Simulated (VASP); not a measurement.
# Ni (Fm-3m) in VASP: further runs

The runs below take Ni through single point, with r2SCAN.

Everything below comes from runs of VASP 6.6.1. Logs are shortened: lines on timing, memory, paths and dates and some standing lists are left out, and cuts for length are marked.

**1. The cell of the first run**

Symmetry: Fm-3m, No. 225, cubic system. Conventional cell: a = 3.571 Å, b = 3.571 Å, c = 3.571 Å, α = 90.00°, β = 90.00°, γ = 90.00°. Ni (site symmetry m-3m) has 12 Ni at 2.53 Å within 3.3 Å.

**2. Single point, r2SCAN, collinear spin, ferromagnetic start**

The input, POSCAR:

```
Ni
1.0
    0.0000000000      1.7855000000      1.7855000000
    1.7855000000      0.0000000000      1.7855000000
    1.7855000000      1.7855000000      0.0000000000
Ni
1
Direct
    0.0000000000      0.0000000000      0.0000000000
```

The input, INCAR.step1:

```
PREC = Accurate
ENCUT = 660
ISMEAR = -1
SIGMA = 0.05
LREAL = F
LASPH = T
NELM = 200
ISPIN = 2
MAGMOM = 2
LMAXMIX = 4
NBANDS = 15
GGA = PE
ALGO = Normal
EDIFF = 1E-5
LWAVE = T
LCHARG = F
GGA_COMPAT = F
```

The input, INCAR.step2:

```
PREC = Accurate
ENCUT = 660
EDIFF = 1E-6
ISMEAR = -1
SIGMA = 0.05
LREAL = F
LASPH = T
NELM = 200
ALGO = Normal
ISIF = 2
LWAVE = F
LCHARG = F
ISPIN = 2
MAGMOM = 2
LORBIT = 11
LMAXMIX = 4
METAGGA = R2SCAN
LMIXTAU = T
NBANDS = 15
ISTART = 1
GGA_COMPAT = F
```

The input, KPOINTS:

```
Automatic mesh
0
Gamma
  12 12 12
```

Potentials or basis: VASP PAW PBE potentials, release 64 (Ni).

Run with:

```
cat potpaw_PBE.64/Ni/POTCAR > POTCAR
cp INCAR.step1 INCAR
mpirun -np 1 vasp_std > vasp.out
cp INCAR.step2 INCAR
mpirun -np 1 vasp_std > vasp.out
```

OUTCAR:

```text
PREC = Accurate
   ENCUT = 660
   EDIFF = 1E-6
   ISMEAR = -1
   LREAL = F
   LASPH = T
   NELM = 200
   ISIF = 2
   ISPIN = 2
   LORBIT = 11
   METAGGA = R2SCAN
   ISTART = 1

 ion  position               nearest neighbor table
   1  0.000  0.000  0.000-

  LATTYP: Found a face centered cubic cell.
 ALAT       =     3.5710000000

  Lattice vectors:

 A1 = (   0.0000000000,   1.7855000000,   1.7855000000)
 A2 = (   1.7855000000,   0.0000000000,   1.7855000000)
 A3 = (   1.7855000000,   1.7855000000,   0.0000000000)

Analysis of symmetry for initial positions (statically):
=====================================================================
 Subroutine PRICEL returns:
 Original cell was already a primitive cell.

 Routine SETGRP: Setting up the symmetry group for a
 face centered cubic supercell.

 Subroutine GETGRP returns: Found 48 space group operations
 (whereof 48 operations were pure point group operations)
 out of a pool of 48 trial point group operations.

The static configuration has the point symmetry O_h .

Analysis of symmetry for dynamics (positions and initial velocities):
=====================================================================
 Subroutine PRICEL returns:
 Original cell was already a primitive cell.

 Routine SETGRP: Setting up the symmetry group for a
 face centered cubic supercell.

 Subroutine GETGRP returns: Found 48 space group operations
 (whereof 48 operations were pure point group operations)
 out of a pool of 48 trial point group operations.

The dynamic configuration has the point symmetry O_h .

Analysis of structural, dynamic, and magnetic symmetry:
=====================================================================
 Subroutine PRICEL returns:
 Original cell was already a primitive cell.

 Routine SETGRP: Setting up the symmetry group for a
 face centered cubic supercell.

 Subroutine GETGRP returns: Found 48 space group operations
 (whereof 48 operations were pure point group operations)
 out of a pool of 48 trial point group operations.

The overall configuration has the point symmetry O_h .

 Subroutine INISYM returns: Found 48 space group operations
 (whereof 48 operations are pure point group operations),
 and found     1 'primitive' translations

----------------------------------------------------------------------------------------

                                     Primitive cell

  volume of cell :      11.3844

  direct lattice vectors                    reciprocal lattice vectors
     0.000000000  1.785500000  1.785500000    -0.280033604  0.280033604  0.280033604
     1.785500000  0.000000000  1.785500000     0.280033604 -0.280033604  0.280033604
     1.785500000  1.785500000  0.000000000     0.280033604  0.280033604 -0.280033604

  length of vectors
     2.525078316  2.525078316  2.525078316     0.485032430  0.485032430  0.485032430

  position of ions in fractional coordinates (direct lattice)
     0.000000000  0.000000000  0.000000000

  ion indices of the primitive-cell ions
   primitive index   ion index
                 1           1

----------------------------------------------------------------------------------------

 KPOINTS: Automatic mesh

Automatic generation of k-mesh.
 Grid dimensions read from file:
 generate k-points for:   12   12   12

 Generating k-lattice:

  Cartesian coordinates                     Fractional coordinates (reciprocal lattice)
    -0.023336134  0.023336134  0.023336134     0.083333333  0.000000000  0.000000000
     0.023336134 -0.023336134  0.023336134     0.000000000  0.083333333  0.000000000
     0.023336134  0.023336134 -0.023336134     0.000000000  0.000000000  0.083333333

  Length of vectors
     0.040419369  0.040419369  0.040419369

  Shift w.r.t. Gamma in fractional coordinates (k-lattice)
     0.000000000  0.000000000  0.000000000

 Subroutine IBZKPT returns following result:
 ===========================================

 Found     72 irreducible k-points:

 Following reciprocal coordinates:
            Coordinates               Weight
  0.000000  0.000000  0.000000      1.000000
  0.083333  0.000000  0.000000      8.000000
  0.166667  0.000000  0.000000      8.000000
  0.250000  0.000000  0.000000      8.000000
  0.333333  0.000000  0.000000      8.000000
  0.416667  0.000000  0.000000      8.000000
[... 16 lines left out ...]
  0.500000  0.166667  0.000000     24.000000
 -0.416667  0.166667  0.000000     24.000000
 [... further k-points ...]
   k-points           NKPTS =     72   k-points in BZ     NKDIM =     72   number of bands    NBANDS=     15
   number of dos      NEDOS =    301   number of ions     NIONS =      1
   total plane-waves  NPLWV =  13824
   dimension x,y,z NGX =    24 NGY =   24 NGZ =   24
   dimension x,y,z NGXF=    48 NGYF=   48 NGZF=   48
   ions per type =               1
   NGX,Y,Z   is equivalent  to a cutoff of  15.80, 15.80, 15.80 a.u.
   NGXF,Y,Z  is equivalent  to a cutoff of  31.60, 31.60, 31.60 a.u.
 SYSTEM =  unknown system
   PREC   = accura    normal or accurate (medium, high low for compatibility)
   ISTART =      1    job   : 0-new  1-cont  2-samecut
   ICHARG =      0    charge: 1-file 2-atom 10-const
   ISPIN  =      2    spin polarized calculation?
   LNONCOLLINEAR =      F non collinear calculations
   LSORBIT =      F    spin-orbit coupling
   LASPH  =      T    aspherical Exc in radial PAW
   ENCUT  =  660.0 eV  48.51 Ry    6.96 a.u.   5.29  5.29  5.29*2*pi/ulx,y,z
   NELM   =    200;   NELMIN=  2; NELMDL=  0     # of ELM steps
   EDIFF  = 0.1E-05   stopping-criterion for ELM
   LREAL  =      F    real-space projection
   EDIFFG = 0.1E-04   stopping-criterion for IOM
   NSW    =      0    number of steps for IOM
   IBRION =     -1    ionic relax: 0-MD 1-quasi-New 2-CG
   NFREE  =      0    steps in history (QN), initial steepest desc. (CG)
   ISIF   =      2    stress and relaxation
   ISYM   =      2    0-nonsym 1-usesym 2-fastsym
   POTIM  = 0.5000    time-step for ionic-motion
   TEBEG  =    0.0;   TEEND  =   0.0 temperature during run
   PSTRESS=    0.0 pullay stress
   NELECT =      10.0000    total number of electrons
   NUPDOWN=      -1.0000    fix difference up-down
   EMIN   =  10.00;   EMAX   =-10.00  energy-range for DOS
   EFERMI =   0.00;   METHOD = LEGACY
   ISMEAR =    -1;   SIGMA  =   0.05  broadening in eV -4-tet -1-fermi 0-gaus
   EFERMI_NEDOS =   21; number of points for ismear=-14 and -15
   IALGO  =     38    algorithm
   IMIX   =      4    mixing-type and parameters
     AMIX     =   0.40;   BMIX     =  1.00
     AMIX_MAG =   1.60;   BMIX_MAG =  1.00
  volume/ion in A,a.u.               =      11.38        76.83
  Fermi-wavevector in a.u.,A,eV,Ry     =   1.567852  2.962810 33.445282  2.458159
  Thomas-Fermi vector in A             =   2.669970
   LORBIT       =     11    0 simple, 1 ext, 2 COOP (PROOUT), +10 PAW based schemes
   METAGGA = R2SCAN    functional components
   LHFCALC =     F    Hartree Fock is set to
   AEXX    =    0.0000 exact exchange contribution
   IVDW    =     0    specifies the selected vdW correction
   LEPSILON=     F    determine dielectric tensor
   LRPA    =     F    only Hartree local field effects (RPA)
 spin polarized calculation
  energy-cutoff  :      660.00
  volume of cell :       11.38
 maximum number of plane-waves:       448
 NGX is ok and might be reduce to    24

 number of electron       9.9999999 magnetization       0.7389829

 Free energy of the ion-electron system (eV)
  ---------------------------------------------------
  ext. energy  EPLUGINS =         0.00000000
  ---------------------------------------------------
  free energy    TOTEN  =       -11.91457252 eV

  energy without entropy =      -11.90551561  energy(sigma->0) =      -11.91004406

 E-fermi :   8.7051     XC(G=0): -14.0785

 val. band max:        8.6743789578   @ k =   0.4167   0.2500   0.0000
 cond. band min:       8.7578576372   @ k =   0.5000   0.1667   0.0833
 fundamental gap:      0.0834786794
 Fermi energy:         8.7050707695

 spin component 1

 k-point     1 :       0.0000    0.0000    0.0000
  band No.  band energies     occupation
      1      -0.3740      1.00000
      2       5.8483      1.00000
      3       5.8483      1.00000
      4       5.8483      1.00000
      5       7.0823      1.00000
      6       7.0823      1.00000
      7      32.8435      0.00000
      8      36.6269      0.00000
      9      36.6269      0.00000
     10      36.6269      0.00000
     11      39.1083      0.00000
     12      39.1083      0.00000
     13      39.1083      0.00000
     14      42.6810      0.00000
     15      48.6189      0.00000
[... 397 lines left out ...]
 k-point    24 :      -0.4167    0.1667    0.0000
  band No.  band energies     occupation
      1       4.1761      1.00000
      2       5.6177      1.00000
      3       6.1480      1.00000
      4       6.3021      1.00000
      5       7.4794      1.00000
      6      10.6523      0.00000
      7      14.5695      0.00000
      8      25.4435      0.00000
      9      30.2928      0.00000
     10      31.6008      0.00000
     11      40.7077      0.00000
     12      41.3174      0.00000
     13      48.0031      0.00000
     14      50.3210      0.00000
     15      51.7914      0.00000

 [... further k-points ...]

 spin component 2

 k-point     1 :       0.0000    0.0000    0.0000
  band No.  band energies     occupation
      1      -0.6568      1.00000
      2       7.2305      1.00000
      3       7.2305      1.00000
      4       7.2305      1.00000
      5       7.8328      1.00000
      6       7.8328      1.00000
      7      32.5452      0.00000
      8      36.7293      0.00000
      9      36.7293      0.00000
     10      36.7293      0.00000
     11      39.4080      0.00000
     12      39.4080      0.00000
     13      39.4080      0.00000
     14      42.7409      0.00000
     15      49.2130      0.00000
[... 397 lines left out ...]
 k-point    24 :      -0.4167    0.1667    0.0000
  band No.  band energies     occupation
      1       4.9419      1.00000
      2       6.2201      1.00000
      3       7.0928      1.00000
      4       7.2032      1.00000
      5       8.8015      0.12684
      6      11.0733      0.00000
      7      15.1295      0.00000
      8      25.5674      0.00000
      9      30.4751      0.00000
     10      31.6864      0.00000
     11      40.9424      0.00000
     12      41.4267      0.00000
     13      48.4548      0.00000
     14      51.2613      0.00000
     15      52.5354      0.00000

 [... further k-points ...]
[... 5 lines left out ...]
  --------------------------------------------------------------------------------------
  -------------------------------------------------------------------------------------
  Total       -0.9989694     -0.9989694     -0.9989694     -0.0000000      0.0000000      0.0000000
  in kB     -140.5896002   -140.5896002   -140.5896002     -0.0000000      0.0000000      0.0000000
  external PRESSURE =    -140.5896002 kB  Pullay stress =       0.0000000 kB

 VOLUME and BASIS-vectors are now :
 -----------------------------------------------------------------------------
  energy-cutoff  :      660.00
  volume of cell :       11.38
      direct lattice vectors                 reciprocal lattice vectors
     0.000000000  1.785500000  1.785500000    -0.280033604  0.280033604  0.280033604
     1.785500000  0.000000000  1.785500000     0.280033604 -0.280033604  0.280033604
     1.785500000  1.785500000  0.000000000     0.280033604  0.280033604 -0.280033604

 POSITION                                       TOTAL-FORCE (eV/Angst)
 -----------------------------------------------------------------------------------
      0.00000      0.00000      0.00000         0.000000      0.000000      0.000000
 -----------------------------------------------------------------------------------
    total drift:                               -0.000000      0.000000      0.000000

  FREE ENERGIE OF THE ION-ELECTRON SYSTEM (eV)
  ---------------------------------------------------
  free  energy   TOTEN  =       -11.9145725193 eV

  energy  without entropy=      -11.9055156063  energy(sigma->0) =      -11.91004406

 total charge

# of ion       s       p       d       tot
------------------------------------------
    1        0.495   0.478   8.294   9.267

 magnetization (x)

# of ion       s       p       d       tot
------------------------------------------
    1       -0.011  -0.045   0.827   0.771
```

Wall time 90 s (1 thread of Intel Xeon 8481C, shared host); peak memory 0.17 GiB.

Results:

```
Free energy                                           : -11.9146 eV
Pressure                                              : -14.1 GPa
Net moment                                            : 0.74 μB per cell
Site moments                                          : Ni +0.77 μB
Valence electrons inside the program's atomic spheres : Ni 9.27
```

Caveat: the cell stands under tension; the PAW data sets were made with another functional, which shifts forces and pressure a little.

**3. Single point, r2SCAN, collinear spin, ferromagnetic start**

POSCAR is that of step 2.

The input, INCAR.step1:

```
ALGO = Normal
EDIFF = 1E-5
ENCUT = 660
GGA = PE
GGA_COMPAT = F
ISMEAR = -1
ISPIN = 2
LASPH = T
LCHARG = F
LMAXMIX = 4
LREAL = F
LWAVE = T
MAGMOM = 2
NBANDS = 15
NELM = 200
PREC = Accurate
SIGMA = 0.1
```

The input, INCAR.step2:

```
ALGO = Normal
EDIFF = 1E-6
ENCUT = 660
GGA_COMPAT = F
ISIF = 2
ISMEAR = -1
ISPIN = 2
ISTART = 1
LASPH = T
LCHARG = F
LMAXMIX = 4
LMIXTAU = T
LORBIT = 11
LREAL = F
LWAVE = F
MAGMOM = 2
METAGGA = R2SCAN
NBANDS = 15
NELM = 200
PREC = Accurate
SIGMA = 0.1
```

The input, KPOINTS:

```
k-points
0
Gamma
  12 12 12
```

Potentials or basis: VASP PAW PBE potentials, release 64 (Ni).

Run with:

```
cat potpaw_PBE.64/Ni/POTCAR > POTCAR
cp INCAR.step1 INCAR
mpirun -np 1 vasp_std > vasp.out
cp INCAR.step2 INCAR
mpirun -np 1 vasp_std > vasp.out
```

It took 66 s on 1 thread of Intel Xeon 8481C, shared host; peak memory 0.17 GiB.

Results (log left out):

```yaml
Free_energy: -11.9296 eV
Pressure: -13.7 GPa
Net_moment: 0.74 μB per cell
Site_moments: Ni +0.77 μB
Valence_electrons_inside_the_program's_atomic_spheres: Ni 9.27
```

Levels at points of the mesh, in eV from the Fermi level:
Spin up:
```csv
k point,band 3,band 4,band 5,band 6,band 7,band 8
"(0.00, 0.00, 0.00)",-2.84,-2.84,-1.61,-1.61,24.14,27.93
"(0.50, 0.00, 0.00)",-2.75,-1.07,-1.07,-0.31,5.32,22.62
"(0.50, 0.50, 0.00)",-1.02,-1.02,-0.95,2.46,8.95,14.98
```
Spin down:
```tsv
k point	band 2	band 3	band 4	band 5	band 6	band 7
(0.00, 0.00, 0.00)	-1.47	-1.47	-1.47	-0.85	-0.85	23.86
(0.50, 0.00, 0.00)	-1.81	-1.81	-0.55	0.19	0.19	6.02
(0.50, 0.50, 0.00)	-3.40	-0.15	0.55	0.55	2.19	9.29
```

Caveat: the cell stands under tension; the PAW data sets were made with another functional, which shifts forces and pressure a little.

**4. Single point, r2SCAN, collinear spin, ferromagnetic start**

POSCAR is that of step 3.

The input, INCAR.step1:

```
SYSTEM = Ni
ALGO = Normal
EDIFF = 1E-5
ENCUT = 660
GGA = PE
GGA_COMPAT = .FALSE.
ISMEAR = 0
ISPIN = 2
LASPH = .TRUE.
LCHARG = .FALSE.
LMAXMIX = 4
LREAL = .FALSE.
LWAVE = .TRUE.
MAGMOM = 2
NBANDS = 15
NELM = 200
PREC = Accurate
SIGMA = 0.3
```

The input, INCAR.step2:

```
SYSTEM = Ni
ALGO = Normal
EDIFF = 1E-6
ENCUT = 660
GGA_COMPAT = .FALSE.
ISIF = 2
ISMEAR = 0
ISPIN = 2
ISTART = 1
LASPH = .TRUE.
LCHARG = .TRUE.
LELF = .TRUE.
LMAXMIX = 4
LMIXTAU = .TRUE.
LORBIT = 11
LREAL = .FALSE.
LVHAR = .TRUE.
LWAVE = .FALSE.
MAGMOM = 2
METAGGA = R2SCAN
NBANDS = 15
NELM = 200
PREC = Accurate
SIGMA = 0.3
```

The input, KPOINTS:

```
k-points
0
G
  12 12 12
  0 0 0
```

Run with:

```
cat potpaw_PBE.64/Ni/POTCAR > POTCAR
cp INCAR.step1 INCAR
mpirun -np 1 vasp_std > vasp.out
cp INCAR.step2 INCAR
mpirun -np 1 vasp_std > vasp.out
```

Run time: 98 s. Hardware: 1 thread of Intel Xeon (Emerald Rapids), shared host; peak memory 0.17 GiB.

It converged, with:

```
Free energy                                           : -11.9372 eV
Pressure                                              : -13.5 GPa
Net moment                                            : 0.74 μB per cell
Site moments                                          : Ni +0.77 μB
Valence electrons inside the program's atomic spheres : Ni 9.27
```

Levels at points of the mesh, in eV from the Fermi level:
Spin up:
| k point | band 1 | band 2 | band 3 | band 4 | band 5 | band 6 | band 7 | band 8 | band 9 | band 10 |
| --- | --- | --- | --- | --- | --- | --- | --- | --- | --- | --- |
| (0.00, 0.00, 0.00) | -9.07 | -2.82 | -2.82 | -2.82 | -1.61 | -1.61 | 24.15 | 27.93 | 27.93 | 27.93 |
| (0.50, 0.00, 0.00) | -5.02 | -2.74 | -2.74 | -1.07 | -1.07 | -0.30 | 5.33 | 22.62 | 24.84 | 24.84 |
| (0.50, 0.50, 0.00) | -4.78 | -4.47 | -1.00 | -1.00 | -0.95 | 2.47 | 8.96 | 14.99 | 14.99 | 19.51 |
Spin down:
| k point | band 2 | band 3 | band 4 | band 5 | band 6 | band 7 |
| --- | --- | --- | --- | --- | --- | --- |
| (0.00, 0.00, 0.00) | -1.47 | -1.47 | -1.47 | -0.84 | -0.84 | 23.86 |
| (0.50, 0.00, 0.00) | -1.80 | -1.80 | -0.54 | 0.20 | 0.20 | 6.02 |
| (0.50, 0.50, 0.00) | -3.40 | -0.14 | 0.55 | 0.55 | 2.20 | 9.30 |

Caveat: the cell stands under tension; so wide a smearing shifts energies and pressures; the PAW data sets were made with another functional, which shifts forces and pressure a little.

**5. Summary**

| smearing | gap on the mesh (eV) | pressure (GPa) | moment (μB) |
| --- | --- | --- | --- |
| fermi-dirac 0.05 eV | none | -14.1 | 0.74 |
| fermi-dirac 0.1 eV | none | -13.7 | 0.74 |
| gaussian 0.3 eV | none | -13.5 | 0.74 |

Alike in all rows: task single point; level r2SCAN; potentials or basis VASP PAW PBE potentials, release 64 (Ni); spin collinear, ferromagnetic start; cell as given; k mesh 12 × 12 × 12; cutoff (eV) 660.

Caveats: the cell stands under tension; the PAW data sets were made with another functional, which shifts forces and pressure a little; so wide a smearing shifts energies and pressures (at least some runs).

Absolute energies hang on the potentials; compare differences alone.

The gap in the log of VASP goes by the Fermi energy; the results here count the filled bands.